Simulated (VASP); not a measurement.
TaS2 (l.b): single point with LDA

Slab: TaS2 (l.b), a slab with vacuum.

```xyz
3
Lattice="3.2605 0.0000 0.0000 -1.6302 2.8236 0.0000 0.0000 0.0000 24.4800" Properties=species:S:1:pos:R:3 pbc="T T T"
S     0.0000    0.0000   13.7910
S     0.0000    0.0000   16.9033
Ta    0.0000    1.8824   15.3429
```

```yaml
Program: VASP 6.6.1
Task: single point
Functional: LDA
Potentials_or_basis: VASP PAW LDA potentials, release 64 (S, Ta_pv)
Cutoff: 400 eV
k_mesh: 12 × 12 × 1
Occupations: gaussian, width 0.04 eV
Spin: no spin polarisation
Dipole_correction: yes
Further_INCAR_settings: ALGO = Normal; EDIFF = 1e-06; NBANDS = 18; NELMDL = -8
```

| Property | Result |
| --- | --- |
| Largest force | 0.105 eV/Å |

Forces in eV/Å, atoms in the order of the input:
```
S    0.000  0.000 -0.055
S    0.000  0.000 -0.050
Ta   0.000  0.000  0.105
```

Levels at points of the mesh, in eV from the Fermi level:
| k point | band 7 | band 8 | band 9 | band 10 | band 11 | band 12 | band 13 | band 14 | band 15 | band 16 |
| --- | --- | --- | --- | --- | --- | --- | --- | --- | --- | --- |
| (0.00, 0.00, 0.00) | -2.34 | -2.34 | -1.58 | -1.13 | -1.13 | 0.96 | 3.50 | 3.50 | 3.61 | 3.61 |
| (0.50, 0.00, 0.00) | -4.50 | -3.83 | -2.87 | -1.54 | -1.02 | -0.23 | 3.95 | 4.31 | 4.61 | 5.55 |

Run time: 3.6 min on 1 thread of AMD EPYC 7R13, on a shared host, peak memory 0.21 GiB.

Caveat: spin-orbit coupling is left out, which moves the levels of the heavy elements.
